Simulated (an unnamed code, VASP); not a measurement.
# MgTe5 in VASP and in the unnamed code

```
Mg Te
1.0
     6.78251    0.00000    0.00000
    -3.39125    5.87382    0.00000
     0.00000    0.00000    4.77254
Mg Te
1 5
Cartesian
  3.3913 1.9579 2.3863
  5.5666 0.7020 2.3863
  3.3913 4.4698 2.3863
  1.2159 0.7020 2.3863
  3.3913 1.9579 0.0000
  0.0000 3.9159 0.0000
```

Alike in both runs: task relaxation of cell and atoms; functional PBE; k mesh 3 × 3 × 4; occupations gaussian, width 0.1 eV; no spin polarisation.

|  | VASP | unnamed code |
| --- | --- | --- |
| version | VASP 6.6.1 | unnamed code |
| potentials or method | VASP PAW PBE potentials, release 64 (Mg, Te), cutoff 600 eV | scalar-relativistic, plane waves, PAW |
| valence electrons in the cell | 32 | 90 |

The unnamed code gave:

* gap on the k mesh at the Fermi level, each at its own relaxed structure (eV): none
* relaxed volume (Å³/atom): 47.77
* relaxed length of the cell vector where the two differ most in proportion (Å): 5.327

Q: Estimate VASP's values.

A: gap on the k mesh at the Fermi level, each at its own relaxed structure (eV): none; relaxed volume (Å³/atom): 47.90; relaxed length of the cell vector where the two differ most in proportion (Å): 5.334.

A gap of «none» marks a metal or a gap that the smearing closes. VASP's potentials hold 32 valence electrons a cell and the unnamed code's 90, so a difference there can come from the potentials and not from the codes.

Neither program's run includes spin-orbit coupling. Noted on VASP's run: the volume moved by over 15 %.

Cost of the runs:

- unnamed code: 129 s of wall time on 1 thread of an Arm Neoverse V1, started by `dft run input.yaml --threads 1 --pin off --max-ram 2560MiB --backend cpu --events-out ev --progress --plain --runs-dir out`.

Each time is that of a single run on a shared host, so it is rough. The unnamed code's time covers its whole relaxation, of 10 steps. The unnamed code was a development build. These times show the scale of the cost.
